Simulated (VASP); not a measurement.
# Sn (I4_1/amd) in VASP: a series of runs

Sn is run at these levels: PBE; tasks: single point.

All numbers are computed with VASP 6.6.1; they aren't measurements. Logs are shortened: lines on timing, memory, paths and dates and some standing lists are left out, and cuts for length are marked.

## 1. The cell of the first run

The structure is tetragonal, space group I4_1/amd (No. 141). Conventional cell: a = 5.632 Å, b = 5.632 Å, c = 3.394 Å, α = 90.00°, β = 90.00°, γ = 90.00°. Within 3.9 Å of Sn (site symmetry -4m2) lie 10 Sn at 2.94 to 3.80 Å.

## 2. Single point, PBE (strain -0.050 along x and y, +0.050 along z)

Input file INCAR:

```
SYSTEM = Sn
  PREC = Accurate
  ENCUT = 520
  EDIFF = 1E-6
  ISMEAR = 0
  SIGMA = 0.15
  LREAL = .False.
  LASPH = .True.
  NELM = 80
  ALGO = Fast
  ISIF = 2
  LWAVE = .False.
  LCHARG = .False.
  GGA = PE
  NBANDS = 21
```

Input file KPOINTS:

```
regular mesh
0
Gamma
  22 22 22
  0 0 0
```

Input file POSCAR:

```
Sn
1.0
   -2.8161004410      2.8161004410      1.6971643136
    2.8161004410     -2.8161004410      1.6971643136
    2.8161004410      2.8161004410     -1.6971643136
Sn
2
Direct
    0.7500000000      0.2500000000      0.5000000000
    0.0000000000      0.0000000000      0.0000000000
```

Potentials or basis: VASP PAW PBE potentials, release 64 (Sn_d).

The run is started by

```
> cat potpaw_PBE.64/Sn_d/POTCAR > POTCAR
> mpirun -np 1 vasp_std > vasp.out
```

OUTCAR:

```text
SYSTEM = Sn
   PREC = Accurate
   ENCUT = 520
   EDIFF = 1E-6
   ISMEAR = 0
   LREAL = .False.
   LASPH = .True.
   NELM = 80
   ISIF = 2
   GGA = PE

 ion  position               nearest neighbor table
   1  0.750  0.250  0.500-   2 2.94   2 2.94   2 2.94   2 2.94
   2  0.000  0.000  0.000-   1 2.94   1 2.94   1 2.94   1 2.94

  LATTYP: Found a body centered tetragonal cell.
 ALAT       =     5.6322008820
 C/A-ratio  =     0.6026646951

  Lattice vectors:

 A1 = (  -2.8161004410,   2.8161004410,   1.6971643136)
 A2 = (   2.8161004410,  -2.8161004410,   1.6971643136)
 A3 = (   2.8161004410,   2.8161004410,  -1.6971643136)

Analysis of symmetry for initial positions (statically):
=====================================================================
 Subroutine PRICEL returns:
 Original cell was already a primitive cell.

 Routine SETGRP: Setting up the symmetry group for a
 body centered tetragonal supercell.

 Subroutine GETGRP returns: Found 16 space group operations
 (whereof  8 operations were pure point group operations)
 out of a pool of 16 trial point group operations.

The static configuration has the point symmetry D_2d.
 The point group associated with its full space group is D_4h.

Analysis of symmetry for dynamics (positions and initial velocities):
=====================================================================
 Subroutine PRICEL returns:
 Original cell was already a primitive cell.

 Routine SETGRP: Setting up the symmetry group for a
 body centered tetragonal supercell.

 Subroutine GETGRP returns: Found 16 space group operations
 (whereof  8 operations were pure point group operations)
 out of a pool of 16 trial point group operations.

The dynamic configuration has the point symmetry D_2d.
 The point group associated with its full space group is D_4h.

 Subroutine INISYM returns: Found 16 space group operations
 (whereof  8 operations are pure point group operations),
 and found     1 'primitive' translations

----------------------------------------------------------------------------------------

                                     Primitive cell

  volume of cell :      53.8369

  direct lattice vectors                    reciprocal lattice vectors
    -2.816100441  2.816100441  1.697164314     0.000000000  0.177550485  0.294609070
     2.816100441 -2.816100441  1.697164314     0.177550485  0.000000000  0.294609070
[... 83 lines left out ...]
   ENCUT  =  520.0 eV  38.22 Ry    6.18 a.u.   8.05  8.05  8.05*2*pi/ulx,y,z
   NELM   =     80;   NELMIN=  2; NELMDL= -5     # of ELM steps
   EDIFF  = 0.1E-05   stopping-criterion for ELM
   LREAL  =      F    real-space projection
   EDIFFG = 0.1E-04   stopping-criterion for IOM
   NSW    =      0    number of steps for IOM
   IBRION =     -1    ionic relax: 0-MD 1-quasi-New 2-CG
   NFREE  =      0    steps in history (QN), initial steepest desc. (CG)
   ISIF   =      2    stress and relaxation
   ISYM   =      2    0-nonsym 1-usesym 2-fastsym
   POTIM  = 0.5000    time-step for ionic-motion
   TEBEG  =    0.0;   TEEND  =   0.0 temperature during run
   PSTRESS=    0.0 pullay stress
   NELECT =      28.0000    total number of electrons
   NUPDOWN=      -1.0000    fix difference up-down
   EMIN   =  10.00;   EMAX   =-10.00  energy-range for DOS
   EFERMI =   0.00;   METHOD = LEGACY
   ISMEAR =     0;   SIGMA  =   0.15  broadening in eV -4-tet -1-fermi 0-gaus
   EFERMI_NEDOS =   21; number of points for ismear=-14 and -15
   IALGO  =     68    algorithm
   IMIX   =      4    mixing-type and parameters
     AMIX     =   0.40;   BMIX     =  1.00
     AMIX_MAG =   1.60;   BMIX_MAG =  1.00
  volume/ion in A,a.u.               =      26.92       181.65
  Fermi-wavevector in a.u.,A,eV,Ry     =   1.316540  2.487900 23.582680  1.733278
  Thomas-Fermi vector in A             =   2.446645
   LORBIT       =      0    0 simple, 1 ext, 2 COOP (PROOUT), +10 PAW based schemes
   GGA     = PE    functional components
   LHFCALC =     F    Hartree Fock is set to
   AEXX    =    0.0000 exact exchange contribution
   IVDW    =     0    specifies the selected vdW correction
   LEPSILON=     F    determine dielectric tensor
   LRPA    =     F    only Hartree local field effects (RPA)
 non-spin polarized calculation
 RMM-DIIS sequential band-by-band and
 Gauss-broadening in eV      SIGMA  =   0.15
  energy-cutoff  :      520.00
  volume of cell :       53.84
 maximum number of plane-waves:      1506
   NGX = 17   NGY = 17   NGZ = 17

 number of electron      27.9999998 magnetization

 Free energy of the ion-electron system (eV)
  ---------------------------------------------------
  ext. energy  EPLUGINS =         0.00000000
  ---------------------------------------------------
  free energy    TOTEN  =        -7.51190892 eV

  energy without entropy =       -7.50200266  energy(sigma->0) =       -7.50695579

 E-fermi :   8.0890     XC(G=0): -10.3361

 val. band max:        8.0877675796   @ k =  -0.0909  -0.2273   0.0909
 cond. band min:       8.0900997395   @ k =  -0.3636  -0.4545   0.1818
 fundamental gap:      0.0023321599
 Fermi energy:         8.0890121936

 k-point     1 :       0.0000    0.0000    0.0000
  band No.  band energies     occupation
      1     -13.6487      2.00000
      2     -13.5020      2.00000
      3     -13.4598      2.00000
      4     -13.4029      2.00000
      5     -13.3438      2.00000
      6     -13.3438      2.00000
[... 565 lines left out ...]
     20      17.0853      0.00000
     21      19.2224      0.00000

 [... further k-points ...]

------------------------ aborting loop because EDIFF is reached ----------------------------------------

  FORCE on cell =-STRESS in cart. coord.  units (eV):
  Direction    XX          YY          ZZ          XY          YZ          ZX
  --------------------------------------------------------------------------------------
  -------------------------------------------------------------------------------------
  Total        1.9431757      1.9431757     -0.0748638      0.0000000      0.0000000      0.0000000
  in kB       57.8285757     57.8285757     -2.2279349      0.0000000      0.0000000      0.0000000
  external PRESSURE =      37.8097389 kB  Pullay stress =       0.0000000 kB

 VOLUME and BASIS-vectors are now :
 -----------------------------------------------------------------------------
  energy-cutoff  :      520.00
  volume of cell :       53.84
      direct lattice vectors                 reciprocal lattice vectors
    -2.816100441  2.816100441  1.697164314     0.000000000  0.177550485  0.294609070
     2.816100441 -2.816100441  1.697164314     0.177550485  0.000000000  0.294609070
     2.816100441  2.816100441 -1.697164314     0.177550485  0.177550485  0.000000000

 POSITION                                       TOTAL-FORCE (eV/Angst)
 -----------------------------------------------------------------------------------
     -0.00000      2.81610      0.84858        -0.000000      0.000000     -0.000000
      0.00000      0.00000      0.00000         0.000000     -0.000000      0.000000
 -----------------------------------------------------------------------------------
    total drift:                                0.000000     -0.000000      0.000000

  FREE ENERGIE OF THE ION-ELECTRON SYSTEM (eV)
  ---------------------------------------------------
  free  energy   TOTEN  =        -7.5119089233 eV

  energy  without entropy=       -7.5020026625  energy(sigma->0) =       -7.50695579
```

stdout:

```text
POSCAR found type information on POSCAR Sn
 POSCAR found :  1 types and       2 ions
 scaLAPACK will be used
 LDA part: xc-table for (Slater+PW92), standard interpolation
 POSCAR, INCAR and KPOINTS ok, starting setup
 FFT: planning ... GRIDC
 FFT: planning ... GRID_SOFT
 FFT: planning ... GRID
 WAVECAR not read
 entering main loop
WARNING in EDDRMM: call to ZHEGV failed, returncode =   6  3     20
WARNING in EDDRMM: call to ZHEGV failed, returncode =   8  4     19
WARNING in EDDRMM: call to ZHEGV failed, returncode =   8  4     20
WARNING in EDDRMM: call to ZHEGV failed, returncode =   8  4     19
WARNING in EDDRMM: call to ZHEGV failed, returncode =   6  3     18
WARNING in EDDRMM: call to ZHEGV failed, returncode =   8  4     20
WARNING in EDDRMM: call to ZHEGV failed, returncode =   8  4     18
WARNING in EDDRMM: call to ZHEGV failed, returncode =   6  3     19
WARNING in EDDRMM: call to ZHEGV failed, returncode =   6  3     19
WARNING in EDDRMM: call to ZHEGV failed, returncode =   6  3     18
WARNING in EDDRMM: call to ZHEGV failed, returncode =   8  4     21
WARNING in EDDRMM: call to ZHEGV failed, returncode =   6  3     19
WARNING in EDDRMM: call to ZHEGV failed, returncode =   6  3     19
```

It took 9 min on 1 thread of Intel Xeon Platinum 8559C (Emerald Rapids), shared host; peak memory 0.78 GiB.

Results:

```yaml
Free_energy: -7.5119 eV
Pressure: 3.8 GPa
Band_gap_on_the_k_mesh: zero (bands 14 and 15 overlap by 5.36 eV)
```

Caveat: the cell differs from its parent crystal (strain -0.050 along x and y, +0.050 along z); the stress differs along the axes, from -0 to 6 GPa; spin-orbit coupling is left out, which moves the levels of the heavy elements.

(Continued in part 2 of 3.)
